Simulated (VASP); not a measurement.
A run of VASP 6.6.1 is set up as follows.

Contents of INCAR:

```
SYSTEM = GaAs
PREC = Accurate
ENCUT = 500
EDIFF = 1E-6
ISMEAR = 0
SIGMA = 0.01
LREAL = .FALSE.
LASPH = .TRUE.
NELM = 120
ALGO = Normal
ISIF = 2
LWAVE = .FALSE.
LCHARG = .FALSE.
GGA = PS
NBANDS = 16
GGA_COMPAT = .FALSE.
```

File KPOINTS:

```
Automatic mesh
0
G
  4 4 4
  0 0 0
```

POSCAR

```
GaAs
1.0
    0.0143807524      2.8436303531      2.8171173752
    2.8436303531      0.0143807524      2.8171173752
    2.8580111055      2.8580111055      0.0000000000
Ga As
1 1
Direct
    0.0007053333      0.0007053333     -0.0007053333
    0.2492946667      0.2492946667      0.2507053333
```

Potentials or basis: VASP PAW PBE potentials, release 64 (Ga_d, As).

Run with:

```bash
$ cat potpaw_PBE.64/Ga_d/POTCAR potpaw_PBE.64/As/POTCAR > POTCAR
$ mpirun -np 1 vasp_std > vasp.out
```

Problem. What does it give for the largest force?

Solution. 0.006 eV/Å.

Problem. Predict the pressure.

Solution. 0.0 GPa.

Problem. Predict the band gap on the k mesh.

Solution. 0.34 eV, direct.

Forces on the atoms (eV/Å):
```
Ga   0.000  0.000 -0.006
As   0.000  0.000  0.006
```

Caveat: the k points lie up to 0.48 Å⁻¹ apart; the PAW data sets were made with another functional, which shifts forces and pressure a little. A k mesh can miss the band edges.

Timing: the PBEsol single point behind this (2 atoms in its input) took 25 s on one MPI rank of Intel Xeon 8259CL. The host was shared with other jobs.
